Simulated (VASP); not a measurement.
Here is a VASP 6.6.1 calculation.

The input INCAR:

```
PREC     = Accurate       # precision mode
ENCUT    = 450            # plane-wave cutoff, eV
EDIFF    = 1E-6           # SCF threshold, eV
ISMEAR   = 0              # smearing method
SIGMA    = 0.1            # smearing width, eV
LREAL    = False          # projectors in reciprocal space
LASPH    = True           # aspherical terms in the spheres
NELM     = 300            # most SCF steps
ALGO     = Normal         # electronic algorithm
ISIF     = 2              # what is computed and relaxed
LWAVE    = False          # write WAVECAR
LCHARG   = True           # write CHGCAR
ISPIN    = 2              # spin polarisation
MAGMOM   = 0 0 0 0 0 1    # initial moments
LORBIT   = 11             # projections on sites
LMAXMIX  = 4              # l up to which the mixer works
LDIPOL   = True         
IDIPOL   = 3            
DIPOL    = 0.5 0.5 0.378
GGA      = PE             # functional
LVHAR    = True         
LVACPOTAV= True         
NBANDS   = 44             # bands
GGA_COMPAT= False        
NELMDL   = -8           
AMIX     = 0.1          
BMIX     = 1E-4         
AMIX_MAG = 0.4          
BMIX_MAG = 1E-4         
KPAR     = 4
```

Contents of KPOINTS:

```
regular mesh
0
Gamma
  9 9 1
```

The input POSCAR:

```
Ti5H
1.0
    2.9381632084      0.0000000000      0.0000000000
   -1.4690816042      2.5445239789      0.0000000000
    0.0000000000      0.0000000000     26.2117060745
Ti H
5 1
Direct
    0.6666666667      0.3333333333      0.1526035729
    0.3333333333      0.6666666667      0.2413132777
    0.6666666667      0.3333333333      0.3306032017
    0.3333333333      0.6666666667      0.4219530445
    0.6666666667      0.3333333333      0.5040383879
    0.8888888889      0.1111111111      0.6173465408
```

Potentials or basis: VASP PAW PBE potentials, release 64 (Ti_sv, H).

The run is started by

```sh
$ cat potpaw_PBE.64/Ti_sv/POTCAR potpaw_PBE.64/H/POTCAR > POTCAR
$ mpirun -np 4 vasp_std > vasp.out
```

Q: What does it give for the largest force?

A: 1.059 eV/Å.

Q: Predict the band gap on the k mesh.

A: Zero (filled and empty bands overlap).

Q: What does it give for the net moment?

A: 1.00 μB per cell.

Q: What does it give for the site moments?

A: Ti +0.64, -0.08, +0.00, +0.12, -0.52; H +0.29 μB.

Forces in eV/Å, atoms in the order of the input:
```
Ti   0.000  0.000  0.463
Ti   0.000  0.000 -0.444
Ti  -0.001  0.000  0.008
Ti   0.002 -0.001 -0.276
Ti  -0.033  0.019  1.058
H    0.032 -0.018 -0.810
```

Run time: the PBE single point behind this (6 atoms in its input) needed 5.2 min on 4 MPI ranks of Intel Xeon Platinum 8259CL (Skylake/Cascade Lake). The host was shared, so the time is rough.
